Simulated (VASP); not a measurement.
# MoS (Pm-3m) in VASP: single point with PBE+U

Aim: the single point of MoS with PBE+U.

All numbers are computed with VASP 6.6.1; they aren't measurements. Logs are shortened: lines on timing, memory, paths and dates and some standing lists are left out, and cuts for length are marked.

## Step 1: The cell of the first run

It takes space group Pm-3m (No. 221, cubic). Conventional cell: a = 3.006 Å, b = 3.006 Å, c = 3.006 Å, α = 90.00°, β = 90.00°, γ = 90.00°. Mo (site symmetry m-3m) has 8 S at 2.60 Å and 6 Mo at 3.01 Å within 3.4 Å. Within 3.4 Å of S (site symmetry m-3m) lie 8 Mo at 2.60 Å and 6 S at 3.01 Å.

## Step 2: Single point, PBE+U, collinear spin

The input, INCAR:

```
SYSTEM = MoS
PREC     = Accurate       ! precision mode
ENCUT    = 520            ! plane-wave cutoff, eV
EDIFF    = 1E-6           ! SCF threshold, eV
ISMEAR   = 0              ! smearing method
SIGMA    = 0.05           ! smearing width, eV
LREAL    = .FALSE.        ! projectors in reciprocal space
LASPH    = .TRUE.         ! aspherical terms in the spheres
NELM     = 150            ! most SCF steps
ALGO     = Normal         ! electronic algorithm
ISIF     = 2              ! what is computed and relaxed
LWAVE    = .FALSE.        ! write WAVECAR
LCHARG   = .TRUE.         ! write CHGCAR
ISPIN    = 2              ! spin polarisation
MAGMOM   = 3.5 0          ! initial moments
LORBIT   = 11             ! projections on sites
LMAXMIX  = 4              ! l up to which the mixer works
LDAU     = .TRUE.         ! DFT+U
LDAUTYPE = 2            
LDAUL    = 2 -1           ! shell
LDAUU    = 4 0            ! U, eV
LDAUJ    = 0 0          
LDAUPRINT= 1            
GGA      = PE             ! functional
LELF     = .TRUE.         ! ELF
LVHAR    = .TRUE.       
NBANDS   = 21             ! bands
```

The input, KPOINTS:

```
regular mesh
0
G
  14 14 14
  0 0 0
```

The input, POSCAR:

```
MoS
1.0
    3.0055916534      0.0000000000      0.0000000000
    0.0000000000      3.0055916534      0.0000000000
    0.0000000000      0.0000000000      3.0055916534
Mo S
1 1
Direct
    0.0000000000      0.0000000000      0.0000000000
    0.5000000000      0.5000000000      0.5000000000
```

Potentials or basis: VASP PAW PBE potentials, release 64 (Mo_sv, S).

Started as:

```bash
$ cat potpaw_PBE.64/Mo_sv/POTCAR potpaw_PBE.64/S/POTCAR > POTCAR
$ mpirun -np 1 vasp_std > vasp.out
```

OUTCAR:

```text
SYSTEM = MoS
   PREC = Accurate
   ENCUT = 520
   EDIFF = 1E-6
   ISMEAR = 0
   LREAL = .FALSE.
   LASPH = .TRUE.
   NELM = 150
   ISIF = 2
   ISPIN = 2
   LORBIT = 11
   GGA = PE

 ion  position               nearest neighbor table
   1  0.000  0.000  0.000-   2 2.60   2 2.60   2 2.60   2 2.60   2 2.60   2 2.60   2 2.60   2 2.60

   2  0.500  0.500  0.500-   1 2.60   1 2.60   1 2.60   1 2.60   1 2.60   1 2.60   1 2.60   1 2.60

  LATTYP: Found a simple cubic cell.
 ALAT       =     3.0055916534

  Lattice vectors:

 A1 = (   3.0055916534,   0.0000000000,   0.0000000000)
 A2 = (   0.0000000000,   3.0055916534,   0.0000000000)
 A3 = (   0.0000000000,   0.0000000000,   3.0055916534)

Analysis of symmetry for initial positions (statically):
=====================================================================
 Subroutine PRICEL returns:
 Original cell was already a primitive cell.

 Routine SETGRP: Setting up the symmetry group for a
 simple cubic supercell.

 Subroutine GETGRP returns: Found 48 space group operations
 (whereof 48 operations were pure point group operations)
 out of a pool of 48 trial point group operations.

The static configuration has the point symmetry O_h .

Analysis of symmetry for dynamics (positions and initial velocities):
=====================================================================
 Subroutine PRICEL returns:
 Original cell was already a primitive cell.

 Routine SETGRP: Setting up the symmetry group for a
 simple cubic supercell.

 Subroutine GETGRP returns: Found 48 space group operations
 (whereof 48 operations were pure point group operations)
 out of a pool of 48 trial point group operations.

The dynamic configuration has the point symmetry O_h .

Analysis of structural, dynamic, and magnetic symmetry:
=====================================================================
 Subroutine PRICEL returns:
 Original cell was already a primitive cell.

 Routine SETGRP: Setting up the symmetry group for a
 simple cubic supercell.

 Subroutine GETGRP returns: Found 48 space group operations
 (whereof 48 operations were pure point group operations)
 out of a pool of 48 trial point group operations.

The overall configuration has the point symmetry O_h .

 Subroutine INISYM returns: Found 48 space group operations
 (whereof 48 operations are pure point group operations),
 and found     1 'primitive' translations

----------------------------------------------------------------------------------------

                                     Primitive cell

  volume of cell :      27.1513

  direct lattice vectors                    reciprocal lattice vectors
     3.005591653  0.000000000  0.000000000     0.332713194  0.000000000  0.000000000
     0.000000000  3.005591653  0.000000000     0.000000000  0.332713194  0.000000000
     0.000000000  0.000000000  3.005591653     0.000000000  0.000000000  0.332713194

  length of vectors
     3.005591653  3.005591653  3.005591653     0.332713194  0.332713194  0.332713194

  position of ions in fractional coordinates (direct lattice)
     0.000000000  0.000000000  0.000000000
     0.500000000  0.500000000  0.500000000

  ion indices of the primitive-cell ions
   primitive index   ion index
                 1           1
                 2           2

----------------------------------------------------------------------------------------

 KPOINTS: regular mesh

Automatic generation of k-mesh.
 Grid dimensions read from file:
[... 65 lines left out ...]
   EDIFF  = 0.1E-05   stopping-criterion for ELM
   LREAL  =      F    real-space projection
   EDIFFG = 0.1E-04   stopping-criterion for IOM
   NSW    =      0    number of steps for IOM
   IBRION =     -1    ionic relax: 0-MD 1-quasi-New 2-CG
   NFREE  =      0    steps in history (QN), initial steepest desc. (CG)
   ISIF   =      2    stress and relaxation
   ISYM   =      2    0-nonsym 1-usesym 2-fastsym
   POTIM  = 0.5000    time-step for ionic-motion
   TEBEG  =    0.0;   TEEND  =   0.0 temperature during run
   PSTRESS=    0.0 pullay stress
   NELECT =      20.0000    total number of electrons
   NUPDOWN=      -1.0000    fix difference up-down
   EMIN   =  10.00;   EMAX   =-10.00  energy-range for DOS
   EFERMI =   0.00;   METHOD = LEGACY
   ISMEAR =     0;   SIGMA  =   0.05  broadening in eV -4-tet -1-fermi 0-gaus
   EFERMI_NEDOS =   21; number of points for ismear=-14 and -15
   IALGO  =     38    algorithm
   IMIX   =      4    mixing-type and parameters
     AMIX     =   0.40;   BMIX     =  1.00
     AMIX_MAG =   1.60;   BMIX_MAG =  1.00
  volume/ion in A,a.u.               =      13.58        91.61
  Fermi-wavevector in a.u.,A,eV,Ry     =   1.478501  2.793961 29.741848  2.185964
  Thomas-Fermi vector in A             =   2.592774
   LORBIT       =     11    0 simple, 1 ext, 2 COOP (PROOUT), +10 PAW based schemes
 LDA+U is selected, type is set to LDAUTYPE =  2
   angular momentum for each species LDAUL =     2   -1
   U (eV)           for each species LDAUU =   4.0  0.0
   J (eV)           for each species LDAUJ =   0.0  0.0
   GGA     = PE    functional components
   LHFCALC =     F    Hartree Fock is set to
   AEXX    =    0.0000 exact exchange contribution
   IVDW    =     0    specifies the selected vdW correction
   LEPSILON=     F    determine dielectric tensor
   LRPA    =     F    only Hartree local field effects (RPA)
 spin polarized calculation
 Gauss-broadening in eV      SIGMA  =   0.05
  energy-cutoff  :      520.00
  volume of cell :       27.15
 maximum number of plane-waves:       742
 NGX is ok and might be reduce to    24

atom =   1  type =  1  l = 2

 onsite density matrix

spin component  1

  0.5868  0.0000 -0.0000 -0.0000 -0.0000
  0.0000  0.5868  0.0000 -0.0000 -0.0000
 -0.0000  0.0000  0.4775 -0.0000 -0.0000
 -0.0000 -0.0000 -0.0000  0.5868  0.0000
 -0.0000 -0.0000 -0.0000  0.0000  0.4775

spin component  2

  0.1527 -0.0000 -0.0000  0.0000  0.0000
 -0.0000  0.1527  0.0000  0.0000  0.0000
 -0.0000  0.0000  0.4367 -0.0000 -0.0000
  0.0000  0.0000 -0.0000  0.1527 -0.0000
  0.0000  0.0000 -0.0000 -0.0000  0.4367

 occupancies and eigenvectors

  o =  0.1527  v =  0.0000  0.0000  0.0000  0.0000  0.0000  0.9972  0.0584  0.0000 -0.0468 -0.0000      0.0000  0.0000  0.0000  0.0000  0.0000  0.0000  0.0000  0.0000  0.0000  0.0000
  o =  0.1527  v =  0.0000  0.0000  0.0000  0.0000  0.0000 -0.0625  0.9940  0.0000 -0.0897 -0.0000      0.0000  0.0000  0.0000  0.0000  0.0000  0.0000  0.0000  0.0000  0.0000  0.0000
  o =  0.1527  v =  0.0000  0.0000  0.0000  0.0000  0.0000 -0.0413 -0.0924  0.0000 -0.9949 -0.0000      0.0000  0.0000  0.0000  0.0000  0.0000  0.0000  0.0000  0.0000  0.0000  0.0000
  o =  0.4367  v =  0.0000  0.0000  0.0000  0.0000  0.0000 -0.0000 -0.0000 -0.0104  0.0000 -0.9999      0.0000  0.0000  0.0000  0.0000  0.0000  0.0000  0.0000  0.0000  0.0000  0.0000
  o =  0.4367  v =  0.0000  0.0000  0.0000  0.0000  0.0000  0.0000  0.0000 -0.9999 -0.0000  0.0104      0.0000  0.0000  0.0000  0.0000  0.0000  0.0000  0.0000  0.0000  0.0000  0.0000
  o =  0.4775  v =  0.0000  0.0000  0.4210 -0.0000  0.9070  0.0000  0.0000  0.0000  0.0000  0.0000      0.0000  0.0000  0.0000  0.0000  0.0000  0.0000  0.0000  0.0000  0.0000  0.0000
  o =  0.4775  v =  0.0000 -0.0000  0.9070 -0.0000 -0.4210  0.0000  0.0000  0.0000  0.0000  0.0000      0.0000  0.0000  0.0000  0.0000  0.0000  0.0000  0.0000  0.0000  0.0000  0.0000
  o =  0.5868  v =  0.0000  0.2953 -0.0000 -0.9554 -0.0000  0.0000  0.0000  0.0000  0.0000  0.0000      0.0000  0.0000  0.0000  0.0000  0.0000  0.0000  0.0000  0.0000  0.0000  0.0000
  o =  0.5868  v =  0.0000 -0.9554  0.0000 -0.2953  0.0000  0.0000  0.0000  0.0000  0.0000  0.0000      0.0000  0.0000  0.0000  0.0000  0.0000  0.0000  0.0000  0.0000  0.0000  0.0000
  o =  0.5868  v =  1.0000  0.0000  0.0000  0.0000  0.0000  0.0000  0.0000  0.0000  0.0000  0.0000      0.0000  0.0000  0.0000  0.0000  0.0000  0.0000  0.0000  0.0000  0.0000  0.0000

 number of electron      20.0000005 magnetization       1.4478840

 Free energy of the ion-electron system (eV)
  ---------------------------------------------------
  ext. energy  EPLUGINS =         0.00000000
  ---------------------------------------------------
  free energy    TOTEN  =       -10.62188083 eV

  energy without entropy =      -10.62063100  energy(sigma->0) =      -10.62125592

 E-fermi :  13.5357     XC(G=0): -13.0335

 val. band max:       13.5351722515   @ k =   0.5000   0.3571   0.3571
 cond. band min:      13.5417030159   @ k =   0.3571   0.2857   0.1429
 fundamental gap:      0.0065307644
 Fermi energy:        13.5356848655

 spin component 1

 k-point     1 :       0.0000    0.0000    0.0000
  band No.  band energies     occupation
      1     -48.7026      1.00000
      2     -22.6818      1.00000
      3     -22.6818      1.00000
      4     -22.6818      1.00000
      5      -3.6884      1.00000
      6       8.6510      1.00000
[... 1145 lines left out ...]
     20      29.2404      0.00000
     21      34.0852      0.00000

 [... further k-points ...]

------------------------ aborting loop because EDIFF is reached ----------------------------------------

  FORCE on cell =-STRESS in cart. coord.  units (eV):
  Direction    XX          YY          ZZ          XY          YZ          ZX
  --------------------------------------------------------------------------------------
  -------------------------------------------------------------------------------------
  Total        2.7246042      2.7246042      2.7246042      0.0000000     -0.0000000      0.0000000
  in kB      160.7770575    160.7770575    160.7770575      0.0000000     -0.0000000      0.0000000
  external PRESSURE =     160.7770575 kB  Pullay stress =       0.0000000 kB

 VOLUME and BASIS-vectors are now :
 -----------------------------------------------------------------------------
  energy-cutoff  :      520.00
  volume of cell :       27.15
      direct lattice vectors                 reciprocal lattice vectors
     3.005591653  0.000000000  0.000000000     0.332713194  0.000000000  0.000000000
     0.000000000  3.005591653  0.000000000     0.000000000  0.332713194  0.000000000
     0.000000000  0.000000000  3.005591653     0.000000000  0.000000000  0.332713194

 POSITION                                       TOTAL-FORCE (eV/Angst)
 -----------------------------------------------------------------------------------
      0.00000      0.00000      0.00000         0.000000      0.000000      0.000000
      1.50280      1.50280      1.50280         0.000000      0.000000      0.000000
 -----------------------------------------------------------------------------------
    total drift:                                0.000000      0.000000      0.000000

  FREE ENERGIE OF THE ION-ELECTRON SYSTEM (eV)
  ---------------------------------------------------
  free  energy   TOTEN  =       -10.6218808317 eV

  energy  without entropy=      -10.6206310004  energy(sigma->0) =      -10.62125592

 total charge

# of ion       s       p       d       tot
------------------------------------------
    1        2.250   6.156   3.996  12.403
    2        1.348   2.348   0.000   3.696
--------------------------------------------------
tot          3.599   8.503   3.996  16.098

 magnetization (x)

# of ion       s       p       d       tot
------------------------------------------
    1        0.018   0.030   1.373   1.422
    2        0.019  -0.159   0.000  -0.141
--------------------------------------------------
tot          0.037  -0.129   1.373   1.281
```

It took 42 s on 1 thread of Intel Xeon 6975P-C (Granite Rapids), shared host; peak memory 0.22 GiB.

Results:

```
Free energy                                           : -10.6219 eV
Pressure                                              : 16.1 GPa
Net moment                                            : 1.45 μB per cell
Site moments                                          : Mo +1.42; S -0.14 μB
Valence electrons inside the program's atomic spheres : Mo 12.40; S 3.70
```

Eigenvalues of the final occupation matrices:
```tsv
site	spin	trace	eigenvalues
site 1 d	1	2.72	0.48 0.48 0.59 0.59 0.59
site 1 d	2	1.33	0.15 0.15 0.15 0.44 0.44
```

Caveat: the cell stands under pressure.
